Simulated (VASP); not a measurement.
# ZrO2 (Fm-3m) in VASP: a series of runs, part 2 of 2

VASP 6.6.1. The steps go on from the part before.

### 3 Single point, PBE

Input file INCAR:

```
SYSTEM = ZrO2
ALGO = Normal ; EDIFF = 1E-6
ENCUT = 600 ; GGA = PE
GGA_COMPAT = .False. ; ISIF = 2
ISMEAR = 0 ; LASPH = .True.
LCHARG = .False. ; LREAL = .False.
LWAVE = .False. ; NBANDS = 19
NELM = 120 ; PREC = Accurate
SIGMA = 0.02
```

Input file KPOINTS:

```
k-points
0
Gamma
  8 8 8
  0 0 0
```

Input file POSCAR:

```
ZrO2
1.0
    0.0000000000      2.5579376047      2.5579376047
    2.5579376047      0.0000000000      2.5579376047
    2.5579376047      2.5579376047      0.0000000000
Zr O
1 2
Direct
    0.0000000000      0.0000000000      0.0000000000
    0.2500000000      0.2500000000      0.2500000000
    0.7500000000      0.7500000000      0.7500000000
```

Potentials or basis: VASP PAW PBE potentials, release 64 (Zr_sv, O).

On the command line:

```bash
$ cat potpaw_PBE.64/Zr_sv/POTCAR potpaw_PBE.64/O/POTCAR > POTCAR
$ mpirun -np 1 vasp_std > vasp.out
```

OUTCAR:

```text
SYSTEM = ZrO2
   EDIFF = 1E-6
   ENCUT = 600
   GGA = PE
   ISIF = 2
   ISMEAR = 0
   LASPH = .True.
   LREAL = .False.
   NELM = 120
   PREC = Accurate

 ion  position               nearest neighbor table
   1  0.000  0.000  0.000-   3 2.22   3 2.22   3 2.22   2 2.22   3 2.22   2 2.22   2 2.22   2 2.22

   2  0.250  0.250  0.250-   1 2.22   1 2.22   1 2.22   1 2.22
   3  0.750  0.750  0.750-   1 2.22   1 2.22   1 2.22   1 2.22

  LATTYP: Found a face centered cubic cell.
 ALAT       =     5.1158752094

  Lattice vectors:

 A1 = (   0.0000000000,   2.5579376047,   2.5579376047)
 A2 = (   2.5579376047,   0.0000000000,   2.5579376047)
 A3 = (   2.5579376047,   2.5579376047,   0.0000000000)

Analysis of symmetry for initial positions (statically):
=====================================================================
 Subroutine PRICEL returns:
 Original cell was already a primitive cell.

 Routine SETGRP: Setting up the symmetry group for a
 face centered cubic supercell.

 Subroutine GETGRP returns: Found 48 space group operations
 (whereof 48 operations were pure point group operations)
 out of a pool of 48 trial point group operations.

The static configuration has the point symmetry O_h .

Analysis of symmetry for dynamics (positions and initial velocities):
=====================================================================
 Subroutine PRICEL returns:
 Original cell was already a primitive cell.

 Routine SETGRP: Setting up the symmetry group for a
 face centered cubic supercell.

 Subroutine GETGRP returns: Found 48 space group operations
 (whereof 48 operations were pure point group operations)
 out of a pool of 48 trial point group operations.

The dynamic configuration has the point symmetry O_h .

 Subroutine INISYM returns: Found 48 space group operations
 (whereof 48 operations are pure point group operations),
 and found     1 'primitive' translations

----------------------------------------------------------------------------------------

                                     Primitive cell

  volume of cell :      33.4734

  direct lattice vectors                    reciprocal lattice vectors
     0.000000000  2.557937605  2.557937605    -0.195469975  0.195469975  0.195469975
     2.557937605  0.000000000  2.557937605     0.195469975 -0.195469975  0.195469975
     2.557937605  2.557937605  0.000000000     0.195469975  0.195469975 -0.195469975

  length of vectors
     3.617470052  3.617470052  3.617470052     0.338563928  0.338563928  0.338563928

  position of ions in fractional coordinates (direct lattice)
     0.000000000  0.000000000  0.000000000
     0.250000000  0.250000000  0.250000000
     0.750000000  0.750000000  0.750000000

  ion indices of the primitive-cell ions
   primitive index   ion index
                 1           1
                 2           2
                 3           3

----------------------------------------------------------------------------------------

 KPOINTS: k-points

Automatic generation of k-mesh.
 Grid dimensions read from file:
 generate k-points for:    8    8    8

 Generating k-lattice:

  Cartesian coordinates                     Fractional coordinates (reciprocal lattice)
    -0.024433747  0.024433747  0.024433747     0.125000000  0.000000000  0.000000000
     0.024433747 -0.024433747  0.024433747     0.000000000  0.125000000  0.000000000
     0.024433747  0.024433747 -0.024433747     0.000000000  0.000000000  0.125000000

  Length of vectors
     0.042320491  0.042320491  0.042320491

  Shift w.r.t. Gamma in fractional coordinates (k-lattice)
     0.000000000  0.000000000  0.000000000

 Subroutine IBZKPT returns following result:
 ===========================================

 Found     29 irreducible k-points:

 Following reciprocal coordinates:
            Coordinates               Weight
  0.000000  0.000000  0.000000      1.000000
  0.125000  0.000000  0.000000      8.000000
  0.250000  0.000000  0.000000      8.000000
  0.375000  0.000000  0.000000      8.000000
  0.500000  0.000000  0.000000      4.000000
  0.125000  0.125000  0.000000      6.000000
[... 16 lines left out ...]
  0.500000  0.250000  0.125000     48.000000
 -0.375000  0.250000  0.125000     24.000000
 [... further k-points ...]
   k-points           NKPTS =     29   k-points in BZ     NKDIM =     29   number of bands    NBANDS=     19
   number of dos      NEDOS =    301   number of ions     NIONS =      3
   total plane-waves  NPLWV =  27000
   dimension x,y,z NGX =    30 NGY =   30 NGZ =   30
   dimension x,y,z NGXF=    60 NGYF=   60 NGZF=   60
   ions per type =               1   2
   NGX,Y,Z   is equivalent  to a cutoff of  13.79, 13.79, 13.79 a.u.
   NGXF,Y,Z  is equivalent  to a cutoff of  27.57, 27.57, 27.57 a.u.
 SYSTEM =  ZrO2
   PREC   = accura    normal or accurate (medium, high low for compatibility)
   ISTART =      0    job   : 0-new  1-cont  2-samecut
   ICHARG =      2    charge: 1-file 2-atom 10-const
   ISPIN  =      1    spin polarized calculation?
   LNONCOLLINEAR =      F non collinear calculations
   LSORBIT =      F    spin-orbit coupling
   LASPH  =      T    aspherical Exc in radial PAW
   ENCUT  =  600.0 eV  44.10 Ry    6.64 a.u.   7.22  7.22  7.22*2*pi/ulx,y,z
   NELM   =    120;   NELMIN=  2; NELMDL= -5     # of ELM steps
   EDIFF  = 0.1E-05   stopping-criterion for ELM
   LREAL  =      F    real-space projection
   EDIFFG = 0.1E-04   stopping-criterion for IOM
   NSW    =      0    number of steps for IOM
   IBRION =     -1    ionic relax: 0-MD 1-quasi-New 2-CG
   NFREE  =      0    steps in history (QN), initial steepest desc. (CG)
   ISIF   =      2    stress and relaxation
   ISYM   =      2    0-nonsym 1-usesym 2-fastsym
   POTIM  = 0.5000    time-step for ionic-motion
   TEBEG  =    0.0;   TEEND  =   0.0 temperature during run
   PSTRESS=    0.0 pullay stress
   NELECT =      24.0000    total number of electrons
   NUPDOWN=      -1.0000    fix difference up-down
   EMIN   =  10.00;   EMAX   =-10.00  energy-range for DOS
   EFERMI =   0.00;   METHOD = LEGACY
   ISMEAR =     0;   SIGMA  =   0.02  broadening in eV -4-tet -1-fermi 0-gaus
   EFERMI_NEDOS =   21; number of points for ismear=-14 and -15
   IALGO  =     38    algorithm
   IMIX   =      4    mixing-type and parameters
     AMIX     =   0.40;   BMIX     =  1.00
     AMIX_MAG =   1.60;   BMIX_MAG =  1.00
  volume/ion in A,a.u.               =      11.16        75.30
  Fermi-wavevector in a.u.,A,eV,Ry     =   1.465251  2.768923 29.211163  2.146960
  Thomas-Fermi vector in A             =   2.581130
   LORBIT       =      0    0 simple, 1 ext, 2 COOP (PROOUT), +10 PAW based schemes
   GGA     = PE    functional components
   LHFCALC =     F    Hartree Fock is set to
   AEXX    =    0.0000 exact exchange contribution
   IVDW    =     0    specifies the selected vdW correction
   LEPSILON=     F    determine dielectric tensor
   LRPA    =     F    only Hartree local field effects (RPA)
 non-spin polarized calculation
 Gauss-broadening in eV      SIGMA  =   0.02
  energy-cutoff  :      600.00
  volume of cell :       33.47
 maximum number of plane-waves:      1139
 NGX is ok and might be reduce to    30
   NGX = 15   NGY = 15   NGZ = 15

 number of electron      23.9999994 magnetization

 Free energy of the ion-electron system (eV)
  ---------------------------------------------------
  ext. energy  EPLUGINS =         0.00000000
  ---------------------------------------------------
  free energy    TOTEN  =       -28.57332247 eV

  energy without entropy =      -28.57332247  energy(sigma->0) =      -28.57332247

 E-fermi :   7.1432     XC(G=0): -11.7009

 val. band max:        7.0504797910   @ k =   0.5000   0.5000   0.0000
 cond. band min:      10.3623168041   @ k =   0.0000   0.0000   0.0000
 fundamental gap:      3.3118370131
 Fermi energy:         7.1432072299

 k-point     1 :       0.0000    0.0000    0.0000
  band No.  band energies     occupation
      1     -41.1094      2.00000
      2     -18.9277      2.00000
      3     -18.9277      2.00000
      4     -18.9277      2.00000
      5     -11.0726      2.00000
      6      -8.5716      2.00000
[... 11 lines left out ...]
     18      16.2344      0.00000
     19      21.3137      0.00000
[... 489 lines left out ...]
      3     -19.1838      2.00000
      4     -19.0302      2.00000
      5      -9.7518      2.00000
      6      -9.1686      2.00000
[... 11 lines left out ...]
     18      17.6358      0.00000
     19      21.3972      0.00000

 [... further k-points ...]

------------------------ aborting loop because EDIFF is reached ----------------------------------------

  FORCE on cell =-STRESS in cart. coord.  units (eV):
  Direction    XX          YY          ZZ          XY          YZ          ZX
  --------------------------------------------------------------------------------------
  -------------------------------------------------------------------------------------
  Total        0.0143561      0.0143561      0.0143561      0.0000000      0.0000000     -0.0000000
  in kB        0.6871425      0.6871425      0.6871425      0.0000000      0.0000000     -0.0000000
  external PRESSURE =       0.6871425 kB  Pullay stress =       0.0000000 kB

 VOLUME and BASIS-vectors are now :
 -----------------------------------------------------------------------------
  energy-cutoff  :      600.00
  volume of cell :       33.47
      direct lattice vectors                 reciprocal lattice vectors
     0.000000000  2.557937605  2.557937605    -0.195469975  0.195469975  0.195469975
     2.557937605  0.000000000  2.557937605     0.195469975 -0.195469975  0.195469975
     2.557937605  2.557937605  0.000000000     0.195469975  0.195469975 -0.195469975

 POSITION                                       TOTAL-FORCE (eV/Angst)
 -----------------------------------------------------------------------------------
      0.00000      0.00000      0.00000        -0.000000     -0.000000      0.000000
      1.27897      1.27897      1.27897        -0.000000     -0.000000     -0.000000
      3.83691      3.83691      3.83691         0.000000      0.000000      0.000000
 -----------------------------------------------------------------------------------
    total drift:                                0.000000     -0.000000      0.000000

  FREE ENERGIE OF THE ION-ELECTRON SYSTEM (eV)
  ---------------------------------------------------
  free  energy   TOTEN  =       -28.5733224688 eV

  energy  without entropy=      -28.5733224688  energy(sigma->0) =      -28.57332247
```

OSZICAR:

```text
N       E                     dE             d eps       ncg     rms          rms(c)
DAV:   1     0.194537125106E+03    0.19454E+03   -0.15412E+04  1102   0.145E+03
DAV:   2    -0.251070693791E+02   -0.21964E+03   -0.21242E+03  1374   0.362E+02
DAV:   3    -0.347658651845E+02   -0.96588E+01   -0.96005E+01  1630   0.712E+01
DAV:   4    -0.349487111052E+02   -0.18285E+00   -0.18252E+00  1471   0.791E+00
DAV:   5    -0.349513287987E+02   -0.26177E-02   -0.26175E-02  1366   0.887E-01    0.235E+01
DAV:   6    -0.286795794689E+02    0.62717E+01   -0.23448E+01  1172   0.395E+01    0.810E+00
DAV:   7    -0.286073398529E+02    0.72240E-01   -0.10276E+00  1324   0.784E+00    0.654E+00
DAV:   8    -0.285909260715E+02    0.16414E-01   -0.36928E-01  1207   0.566E+00    0.275E+00
DAV:   9    -0.285720825921E+02    0.18843E-01   -0.54176E-02  1214   0.210E+00    0.345E-01
DAV:  10    -0.285734774473E+02   -0.13949E-02   -0.60075E-03  1272   0.725E-01    0.322E-01
DAV:  11    -0.285732909727E+02    0.18647E-03   -0.81733E-04  1213   0.287E-01    0.342E-02
DAV:  12    -0.285733309926E+02   -0.40020E-04   -0.91134E-05  1202   0.721E-02    0.505E-02
DAV:  13    -0.285733217021E+02    0.92905E-05   -0.30334E-05  1344   0.424E-02    0.581E-03
DAV:  14    -0.285733230050E+02   -0.13029E-05   -0.39622E-06  1232   0.197E-02    0.131E-02
DAV:  15    -0.285733224688E+02    0.53618E-06   -0.11793E-06   957   0.103E-02
   1 F= -.28573322E+02 E0= -.28573322E+02  d E =-.305307E-13
```

Run time: 46 s. Hardware: 1 thread of AMD EPYC 7R43 (Zen 3), shared host; peak memory 0.14 GiB.

What came out:

```
Free energy            : -28.5733 eV
Pressure               : 0.1 GPa
Band gap on the k mesh : 3.31 eV (least direct gap 3.74 eV)
```

A k mesh can miss the band edges.
